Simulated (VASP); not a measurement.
Set up this calculation in VASP 6.6.1, as the native input.

```yaml
Task: single point
Functional: PBE
Potentials_or_basis: VASP PAW PBE potentials, release 64 (Si, Sb, S)
Cutoff: 500 eV
k_mesh: 3 × 3 × 3
Occupations: gaussian, width 0.2 eV
Spin: no spin polarisation
Dipole_correction: no
Further_INCAR_settings: ALGO = Normal; EDIFF = 1e-06; NBANDS = 22
```

The structure of SiSbS3 lies in POSCAR:

```
SiSbS3
1.0
    5.0407281774      0.0000000000      0.0000000000
    0.0000000000      5.0407281774      0.0000000000
    0.0000000000      0.0000000000      5.0407281774
Si Sb S
1 1 3
Direct
    0.5000000000      0.5000000000      0.5000000000
    0.0000000000      0.0000000000      0.0000000000
    0.5000000000      0.0000000000      0.0000000000
    0.0000000000      0.0000000000      0.5000000000
    0.0000000000      0.5000000000      0.0000000000
```

The cell was generated, and may not be a known phase.

One way to write it, as run:

INCAR

```
PREC     = Accurate       # precision mode
ENCUT    = 500            # plane-wave cutoff, eV
EDIFF    = 1E-6           # SCF threshold, eV
ISMEAR   = 0              # smearing method
SIGMA    = 0.2            # smearing width, eV
LREAL    = F              # projectors in reciprocal space
LASPH    = T              # aspherical terms in the spheres
NELM     = 120            # most SCF steps
ALGO     = Normal         # electronic algorithm
ISIF     = 2              # what is computed and relaxed
LWAVE    = F              # write WAVECAR
LCHARG   = F              # write CHGCAR
GGA      = PE             # functional
NBANDS   = 22             # bands
GGA_COMPAT= F
```

KPOINTS

```
Automatic mesh
0
Gamma
  3 3 3
```

Potentials or basis: VASP PAW PBE potentials, release 64 (Si, Sb, S).

Launch:

```console
$ cat potpaw_PBE.64/Si/POTCAR potpaw_PBE.64/Sb/POTCAR potpaw_PBE.64/S/POTCAR > POTCAR
$ mpirun -np 1 vasp_std > vasp.out
```

It gave:

```
Pressure               : -0.4 GPa
Band gap on the k mesh : zero (an odd number of electrons rules out a gap without spin polarisation)
```

Caveat: the k points lie up to 0.42 Å⁻¹ apart, too coarse for converged energies and pressures of a metal; spin-orbit coupling is left out, which moves the levels of the heavy elements; an odd number of electrons without spin polarisation forces a metal; a magnetic or distorted state may lie lower.

It took 14 s on 1 thread of Intel Xeon 8481C, with other jobs on the host, peak memory 0.24 GiB.
